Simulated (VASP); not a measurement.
Set up this calculation in VASP 6.6.1, as the native input.

```yaml
Task: single point
Functional: r2SCAN
Potentials_or_basis: VASP PAW PBE potentials, release 64 (B, C)
Cutoff: 660 eV
k_mesh: 9 × 9 × 9
Occupations: gaussian, width 0.1 eV
Spin: no spin polarisation
Dipole_correction: no
Further_INCAR_settings: ALGO = Normal; EDIFF = 1e-06; NBANDS = 36
```

Crystal: B13C2.

```
B C
1.0
     2.79747    1.61512    3.98145
    -2.79747    1.61512    3.98145
     0.00000   -3.23024    3.98145
B C
13 2
Direct
  0.50000 0.50000 0.50000
  0.80339 0.31849 0.80339
  0.80339 0.80339 0.31849
  0.31849 0.80339 0.80339
  0.68151 0.19661 0.19661
  0.19661 0.68151 0.19661
  0.19661 0.19661 0.68151
  0.00828 0.32436 0.00828
  0.00828 0.00828 0.32436
  0.32436 0.00828 0.00828
  0.67564 0.99172 0.99172
  0.99172 0.67564 0.99172
  0.99172 0.99172 0.67564
  0.61966 0.61966 0.61966
  0.38034 0.38034 0.38034
```

The input as run:

POSCAR

```
B13C2
1.0
    2.7974697013      1.6151198851      3.9814532697
   -2.7974697013      1.6151198851      3.9814532697
    0.0000000000     -3.2302397701      3.9814532697
B C
13 2
Direct
    0.5000000000      0.5000000000      0.5000000000
    0.8033886279      0.3184852291      0.8033886279
    0.8033886279      0.8033886279      0.3184852291
    0.3184852291      0.8033886279      0.8033886279
    0.6815147709      0.1966113721      0.1966113721
    0.1966113721      0.6815147709      0.1966113721
    0.1966113721      0.1966113721      0.6815147709
    0.0082805756      0.3243604829      0.0082805756
    0.0082805756      0.0082805756      0.3243604829
    0.3243604829      0.0082805756      0.0082805756
    0.6756395171      0.9917194244      0.9917194244
    0.9917194244      0.6756395171      0.9917194244
    0.9917194244      0.9917194244      0.6756395171
    0.6196602137      0.6196602137      0.6196602137
    0.3803397863      0.3803397863      0.3803397863
```

INCAR.step1

```
SYSTEM = B13C2
PREC = Accurate
ENCUT = 660
ISMEAR = 0
SIGMA = 0.1
LREAL = .False.
LASPH = .True.
NELM = 120
NBANDS = 36
GGA = PE
ALGO = Normal
EDIFF = 1E-5
LWAVE = .True.
LCHARG = .False.
GGA_COMPAT = .False.
```

INCAR.step2

```
SYSTEM = B13C2
PREC = Accurate
ENCUT = 660
EDIFF = 1E-6
ISMEAR = 0
SIGMA = 0.1
LREAL = .False.
LASPH = .True.
NELM = 120
ALGO = Normal
ISIF = 2
LWAVE = .False.
LCHARG = .False.
METAGGA = R2SCAN
LMIXTAU = .True.
NBANDS = 36
ISTART = 1
GGA_COMPAT = .False.
```

KPOINTS

```
Automatic mesh
0
Gamma
  9 9 9
  0 0 0
```

Potentials or basis: VASP PAW PBE potentials, release 64 (B, C).

Command:

```console
$ cat potpaw_PBE.64/B/POTCAR potpaw_PBE.64/C/POTCAR > POTCAR
$ cp INCAR.step1 INCAR
$ mpirun -np 1 vasp_std > vasp.out
$ cp INCAR.step2 INCAR
$ mpirun -np 1 vasp_std > vasp.out
```

It gave:

```json
{
 "Pressure": "7.5 GPa",
 "Largest force": "0.045 eV/Å",
 "Band gap on the k mesh": "zero (an odd number of electrons rules out a gap without spin polarisation)"
}
```

Caveat: the cell stands under pressure; the PAW data sets were made with another functional, which shifts forces and pressure a little; an odd number of electrons without spin polarisation forces a metal; a magnetic or distorted state may lie lower.

It took 33 min on 1 thread of Oxide Virtual Turin-like Processor, with other jobs on the host, peak memory 0.54 GiB.
